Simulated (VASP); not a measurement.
# MgI2 (P-3m1) in VASP: further runs, part 2 of 2

VASP 6.6.1.

## (5) Single point, PBEsol (in-plane strain -0.02, then relaxed in part)

INCAR

```
  PREC = Accurate
  ENCUT = 600
  EDIFF = 1E-6
  ISMEAR = 0
  SIGMA = 0.01
  LREAL = F
  LASPH = T
  NELM = 120
  ALGO = Normal
  ISIF = 2
  LWAVE = F
  LCHARG = T
  GGA = PS
  LELF = T
  LVHAR = T
  NBANDS = 15
  GGA_COMPAT = F
```

KPOINTS

```
regular mesh
0
Gamma
  6 6 4
```

POSCAR

```
MgI2
1.0
    4.0474342244      0.0000000000      0.0000000000
   -2.0237171122      3.5051808584      0.0000000000
    0.0000000000      0.0000000000      7.1036564660
Mg I
1 2
Direct
    0.0000000000      0.0000000000      0.0000000000
    0.3333333333      0.6666666667      0.2391069543
    0.6666666667      0.3333333333      0.7608930457
```

Launch:

```sh
cat potpaw_PBE.64/Mg/POTCAR potpaw_PBE.64/I/POTCAR > POTCAR
mpirun -np 1 vasp_std > vasp.out
```

It took 43 s on 1 thread of Intel Xeon 8481C, shared host; peak memory 0.25 GiB.

The run converged. Its results:

- Free energy: -8.4073 eV
- Pressure: 0.8 GPa
- Largest force: 0.004 eV/Å
- Band gap on the k mesh: 3.45 eV (least direct gap 3.72 eV)

Forces in eV/Å, atoms in the order of the input:
```
Mg   0.000  0.000  0.000
I    0.000  0.000 -0.004
I    0.000  0.000  0.004
```

Stress tensor (GPa, compression positive):
```
 1.20  0.00  0.00
 0.00  1.20  0.00
 0.00  0.00 -0.02
```

Levels at points of the mesh, in eV from the valence-band top:
| k point | band 4 | band 5 | band 6 | band 7 | band 8 | band 9 | band 10 | band 11 | band 12 | band 13 |
| --- | --- | --- | --- | --- | --- | --- | --- | --- | --- | --- |
| (0.00, 0.00, 0.00) | -0.35 | -0.35 | -0.33 | 0.00 | 0.00 | 3.72 | 4.81 | 6.81 | 6.81 | 6.97 |
| (0.50, 0.00, 0.00) | -3.15 | -2.02 | -1.36 | -1.06 | -0.52 | 3.58 | 5.16 | 5.21 | 6.99 | 7.46 |
| (0.00, 0.00, 0.50) | -1.66 | -0.28 | -0.28 | -0.08 | -0.08 | 4.77 | 4.86 | 6.67 | 6.67 | 7.86 |
| (0.50, 0.00, 0.50) | -3.44 | -1.41 | -1.23 | -0.99 | -0.70 | 3.45 | 4.95 | 5.28 | 5.82 | 7.65 |

Caveat: the cell differs from its parent crystal (in-plane strain -0.02, then relaxed in part); the PAW data sets were made with another functional, which shifts forces and pressure a little; spin-orbit coupling is left out, which moves the levels of the heavy elements; this functional lacks dispersion, which binds layers or chains, so the pressure and a relaxed spacing across them are unreliable. A k mesh can miss the band edges.

## (6) Single point, PBEsol (in-plane strain -0.005)

INCAR

```
PREC     = Accurate       # precision mode
ENCUT    = 600            # plane-wave cutoff, eV
EDIFF    = 1E-6           # SCF threshold, eV
ISMEAR   = 0              # smearing method
SIGMA    = 0.01           # smearing width, eV
LREAL    = F              # projectors in reciprocal space
LASPH    = T              # aspherical terms in the spheres
NELM     = 120            # most SCF steps
ALGO     = Normal         # electronic algorithm
ISIF     = 2              # what is computed and relaxed
LWAVE    = F              # write WAVECAR
LCHARG   = F              # write CHGCAR
GGA      = PS             # functional
NBANDS   = 15             # bands
GGA_COMPAT= F
```

KPOINTS

```
Automatic mesh
0
Gamma
  6 6 4
```

POSCAR

```
MgI2
1.0
    4.1093847482      0.0000000000      0.0000000000
   -2.0546923741      3.5588315859      0.0000000000
    0.0000000000      0.0000000000      7.0430147110
Mg I
1 2
Direct
    0.0000000000      0.0000000000      0.0000000000
    0.3333333333      0.6666666667      0.2376775554
    0.6666666667      0.3333333333      0.7623224446
```

Potentials or basis: VASP PAW PBE potentials, release 64 (Mg, I).

Launch:

```sh
cat potpaw_PBE.64/Mg/POTCAR potpaw_PBE.64/I/POTCAR > POTCAR
mpirun -np 1 vasp_std > vasp.out
```

OUTCAR:

```text
PREC = Accurate
   ENCUT = 600
   EDIFF = 1E-6
   ISMEAR = 0
   LREAL = F
   LASPH = T
   NELM = 120
   ISIF = 2
   GGA = PS

 ion  position               nearest neighbor table
   1  0.000  0.000  0.000-   2 2.90   3 2.90   3 2.90   2 2.90   3 2.90   2 2.90
   2  0.333  0.667  0.238-   1 2.90   1 2.90   1 2.90
   3  0.667  0.333  0.762-   1 2.90   1 2.90   1 2.90

  LATTYP: Found a hexagonal cell.
 ALAT       =     4.1093847482
 C/A-ratio  =     1.7138854458

  Lattice vectors:

 A1 = (   4.1093847482,   0.0000000000,   0.0000000000)
 A2 = (  -2.0546923741,   3.5588315859,   0.0000000000)
 A3 = (   0.0000000000,   0.0000000000,   7.0430147110)

Analysis of symmetry for initial positions (statically):
=====================================================================
 Subroutine PRICEL returns:
 Original cell was already a primitive cell.

 Routine SETGRP: Setting up the symmetry group for a
 hexagonal supercell.

 Subroutine GETGRP returns: Found 12 space group operations
 (whereof 12 operations were pure point group operations)
 out of a pool of 24 trial point group operations.

The static configuration has the point symmetry D_3d.

Analysis of symmetry for dynamics (positions and initial velocities):
=====================================================================
 Subroutine PRICEL returns:
 Original cell was already a primitive cell.

 Routine SETGRP: Setting up the symmetry group for a
 hexagonal supercell.

 Subroutine GETGRP returns: Found 12 space group operations
 (whereof 12 operations were pure point group operations)
 out of a pool of 24 trial point group operations.

The dynamic configuration has the point symmetry D_3d.

 Subroutine INISYM returns: Found 12 space group operations
 (whereof 12 operations are pure point group operations),
 and found     1 'primitive' translations

----------------------------------------------------------------------------------------

                                     Primitive cell

  volume of cell :     103.0013

  direct lattice vectors                    reciprocal lattice vectors
     4.109384748  0.000000000  0.000000000     0.243345430  0.140495550  0.000000000
    -2.054692374  3.558831586  0.000000000     0.000000000  0.280991099  0.000000000
     0.000000000  0.000000000  7.043014711     0.000000000  0.000000000  0.141984653

  length of vectors
     4.109384748  4.109384748  7.043014711     0.280991099  0.280991099  0.141984653

  position of ions in fractional coordinates (direct lattice)
     0.000000000  0.000000000  0.000000000
     0.333333333  0.666666667  0.237677555
     0.666666667  0.333333333  0.762322445

  ion indices of the primitive-cell ions
   primitive index   ion index
                 1           1
                 2           2
                 3           3

----------------------------------------------------------------------------------------

 KPOINTS: Automatic mesh

[... 28 lines left out ...]
  0.166667  0.166667  0.000000      6.000000
  0.333333  0.166667  0.000000     12.000000
[... 16 lines left out ...]
  0.333333  0.166667  0.500000     12.000000
  0.333333  0.333333  0.500000      2.000000
   k-points           NKPTS =     24   k-points in BZ     NKDIM =     24   number of bands    NBANDS=     15
   number of dos      NEDOS =    301   number of ions     NIONS =      3
   total plane-waves  NPLWV =  72576
   dimension x,y,z NGX =    36 NGY =   36 NGZ =   56
   dimension x,y,z NGXF=    72 NGYF=   72 NGZF=  112
   ions per type =               1   2
   NGX,Y,Z   is equivalent  to a cutoff of  14.56, 14.56, 13.22 a.u.
   NGXF,Y,Z  is equivalent  to a cutoff of  29.13, 29.13, 26.44 a.u.
 SYSTEM =  unknown system
   PREC   = accura    normal or accurate (medium, high low for compatibility)
   ISTART =      0    job   : 0-new  1-cont  2-samecut
   ICHARG =      2    charge: 1-file 2-atom 10-const
   ISPIN  =      1    spin polarized calculation?
   LNONCOLLINEAR =      F non collinear calculations
   LSORBIT =      F    spin-orbit coupling
   LASPH  =      T    aspherical Exc in radial PAW
   ENCUT  =  600.0 eV  44.10 Ry    6.64 a.u.   8.21  8.21 14.07*2*pi/ulx,y,z
   NELM   =    120;   NELMIN=  2; NELMDL= -5     # of ELM steps
   EDIFF  = 0.1E-05   stopping-criterion for ELM
   LREAL  =      F    real-space projection
   EDIFFG = 0.1E-04   stopping-criterion for IOM
   NSW    =      0    number of steps for IOM
   IBRION =     -1    ionic relax: 0-MD 1-quasi-New 2-CG
   NFREE  =      0    steps in history (QN), initial steepest desc. (CG)
   ISIF   =      2    stress and relaxation
   ISYM   =      2    0-nonsym 1-usesym 2-fastsym
   POTIM  = 0.5000    time-step for ionic-motion
   TEBEG  =    0.0;   TEEND  =   0.0 temperature during run
   PSTRESS=    0.0 pullay stress
   NELECT =      16.0000    total number of electrons
   NUPDOWN=      -1.0000    fix difference up-down
   EMIN   =  10.00;   EMAX   =-10.00  energy-range for DOS
   EFERMI =   0.00;   METHOD = LEGACY
   ISMEAR =     0;   SIGMA  =   0.01  broadening in eV -4-tet -1-fermi 0-gaus
   EFERMI_NEDOS =   21; number of points for ismear=-14 and -15
   IALGO  =     38    algorithm
   IMIX   =      4    mixing-type and parameters
     AMIX     =   0.40;   BMIX     =  1.00
     AMIX_MAG =   1.60;   BMIX_MAG =  1.00
  volume/ion in A,a.u.               =      34.33       231.70
  Fermi-wavevector in a.u.,A,eV,Ry     =   0.880036  1.663027 10.537219  0.774464
  Thomas-Fermi vector in A             =   2.000342
   LORBIT       =      0    0 simple, 1 ext, 2 COOP (PROOUT), +10 PAW based schemes
   GGA     = PS    functional components
   LHFCALC =     F    Hartree Fock is set to
   AEXX    =    0.0000 exact exchange contribution
   IVDW    =     0    specifies the selected vdW correction
   LEPSILON=     F    determine dielectric tensor
   LRPA    =     F    only Hartree local field effects (RPA)
 non-spin polarized calculation
 Gauss-broadening in eV      SIGMA  =   0.01
  energy-cutoff  :      600.00
  volume of cell :      103.00
 maximum number of plane-waves:      3455
 NGX is ok and might be reduce to    36

 number of electron      15.9999999 magnetization

 Free energy of the ion-electron system (eV)
  ---------------------------------------------------
  ext. energy  EPLUGINS =         0.00000000
  ---------------------------------------------------
  free energy    TOTEN  =        -8.42147118 eV

  energy without entropy =       -8.42147118  energy(sigma->0) =       -8.42147118

 E-fermi :   2.2008     XC(G=0):  -8.3268

 val. band max:        2.1512357812   @ k =   0.0000   0.0000   0.0000
 cond. band min:       5.6735684491   @ k =   0.5000   0.0000   0.2500
 fundamental gap:      3.5223326679
 Fermi energy:         2.2007801549

 k-point     1 :       0.0000    0.0000    0.0000
  band No.  band energies     occupation
      1      -9.9778      2.00000
      2      -9.2981      2.00000
      3      -1.4207      2.00000
      4       1.7917      2.00000
      5       1.7917      2.00000
      6       2.0295      2.00000
      7       2.1512      2.00000
      8       2.1512      2.00000
      9       5.8611      0.00000
     10       6.9146      0.00000
     11       8.8987      0.00000
     12       8.8987      0.00000
     13       9.3615      0.00000
     14      10.2848      0.00000
[... 401 lines left out ...]
      2      -9.0556      2.00000
      3      -1.0796      2.00000
      4      -0.6343      2.00000
      5      -0.6343      2.00000
      6      -0.0898      2.00000
      7       1.5264      2.00000
      8       1.5264      2.00000
      9       6.9412      0.00000
     10       7.8253      0.00000
     11       7.8253      0.00000
     12       9.3782      0.00000
     13      10.5961      0.00000
     14      10.7188      0.00000
     15      10.9601      0.00000

------------------------ aborting loop because EDIFF is reached ----------------------------------------

  FORCE on cell =-STRESS in cart. coord.  units (eV):
  Direction    XX          YY          ZZ          XY          YZ          ZX
  --------------------------------------------------------------------------------------
  -------------------------------------------------------------------------------------
  Total        0.1861649      0.1861649      0.0212211      0.0000000      0.0000000     -0.0000000
  in kB        2.8957804      2.8957804      0.3300927      0.0000000      0.0000000     -0.0000000
  external PRESSURE =       2.0405512 kB  Pullay stress =       0.0000000 kB

 VOLUME and BASIS-vectors are now :
 -----------------------------------------------------------------------------
  energy-cutoff  :      600.00
  volume of cell :      103.00
      direct lattice vectors                 reciprocal lattice vectors
     4.109384748  0.000000000  0.000000000     0.243345430  0.140495550  0.000000000
    -2.054692374  3.558831586  0.000000000     0.000000000  0.280991099  0.000000000
     0.000000000  0.000000000  7.043014711     0.000000000  0.000000000  0.141984653

 POSITION                                       TOTAL-FORCE (eV/Angst)
 -----------------------------------------------------------------------------------
      0.00000      0.00000      0.00000         0.000000      0.000000      0.000000
     -0.00000      2.37255      1.67397        -0.000000      0.000000      0.007294
      2.05469      1.18628      5.36905         0.000000     -0.000000     -0.007294
 -----------------------------------------------------------------------------------
    total drift:                                0.000000     -0.000000     -0.000000

  FREE ENERGIE OF THE ION-ELECTRON SYSTEM (eV)
  ---------------------------------------------------
  free  energy   TOTEN  =        -8.4214711751 eV

  energy  without entropy=       -8.4214711751  energy(sigma->0) =       -8.42147118
```

It took 28 s on 1 thread of Intel Xeon 8481C, shared host; peak memory 0.27 GiB.

What came out:

| Quantity | Value |
| --- | --- |
| Free energy | -8.4215 eV |
| Pressure | 0.2 GPa |
| Largest force | 0.007 eV/Å |
| Band gap on the k mesh | 3.52 eV (least direct gap 3.71 eV) |

Forces in eV/Å, atoms in the order of the input:
```
Mg   0.000  0.000  0.000
I    0.000  0.000  0.007
I    0.000  0.000 -0.007
```

Caveat: the cell differs from its parent crystal (in-plane strain -0.005); the PAW data sets were made with another functional, which shifts forces and pressure a little; spin-orbit coupling is left out, which moves the levels of the heavy elements; this functional lacks dispersion, which binds layers or chains, so the pressure and a relaxed spacing across them are unreliable. A k mesh can miss the band edges.

## (7) Summary

| cell | gap on the mesh (eV) | pressure (GPa) | largest force (eV/Å) |
| --- | --- | --- | --- |
| a = 4.171, b = 4.171, c = 6.982 Å, angles 90.0, 90.0, 120.0°, 3 atoms, atomic positions A | 3.51 | -0.4 | - |
| a = 4.171, b = 4.171, c = 6.980 Å, angles 90.0, 90.0, 120.0°, 3 atoms, atomic positions B | 3.51 | -0.5 | 0.03 |
| a = 4.089, b = 4.089, c = 7.064 Å, angles 90.0, 90.0, 120.0°, 3 atoms, atomic positions C | 3.50 | 0.4 | - |
| a = 4.047, b = 4.047, c = 7.104 Å, angles 90.0, 90.0, 120.0°, 3 atoms, atomic positions D | 3.45 | 0.8 | - |
| a = 4.109, b = 4.109, c = 7.043 Å, angles 90.0, 90.0, 120.0°, 3 atoms, atomic positions B | 3.52 | 0.2 | 0.01 |

Alike in all rows: task single point; level PBEsol; potentials or basis VASP PAW PBE potentials, release 64 (Mg, I); no spin polarisation; k mesh 6 × 6 × 4; cutoff (eV) 600; smearing gaussian 0.01 eV.

Caveats: the PAW data sets were made with another functional, which shifts forces and pressure a little; spin-orbit coupling is left out, which moves the levels of the heavy elements; this functional lacks dispersion, which binds layers or chains, so the pressure and a relaxed spacing across them are unreliable.

Total energies depend on the potentials used, so only differences within one code and one set of settings carry meaning.
